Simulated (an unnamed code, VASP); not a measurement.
## AlP in VASP and in the unnamed code

```
Al P
1.0
     0.00000    2.73918    2.73918
     2.73918    0.00000    2.73918
     2.73918    2.73918    0.00000
Al P
1 1
Cartesian
  0.0000 0.0000 0.0000
  1.3696 1.3696 1.3696
```

Alike in both runs: functional r2SCAN; k mesh 8 × 8 × 8; occupations gaussian, width 0.02 eV; no spin polarisation.

The unnamed code relaxed the structure, and its values are those at the end. VASP's run is a single point on that final structure, the one shown.

|  | VASP | unnamed code |
| --- | --- | --- |
| version | VASP 6.6.1 | unnamed code |
| potentials or method | VASP PAW PBE potentials, release 64 (Al, P) | scalar-relativistic, plane waves, PAW |
| plane-wave cutoff (eV) | 550 | 500 |
| valence electrons in the cell | 8 | 8 |

The unnamed code gave:

| Property | Result |
| --- | --- |
| gap on the k mesh at the Fermi level (eV) | 1.93 |
| least direct gap on the mesh (eV) | 3.90 |
| pressure (GPa) | 0.0 |

**Question.** What did VASP give for the same quantities?

**Answer.** gap on the k mesh at the Fermi level (eV): 1.93; least direct gap on the mesh (eV): 3.91; pressure (GPa): -0.3.

VASP's potentials were made for PBE, not for r2SCAN.

How long it took:

- unnamed code: 4.3 s of wall time on 2 threads of an Intel Xeon 6975P-C (Granite Rapids), started by `dft run input.yaml --threads 2 --pin off --max-ram 5120MiB --backend cpu --events-out ev --progress --plain --runs-dir out`.

Each time is that of a single run on a host shared with other jobs, which can slow it. The unnamed code's time covers its whole relaxation, of 4 steps. The unnamed code was a development build. These times show the scale of the cost.
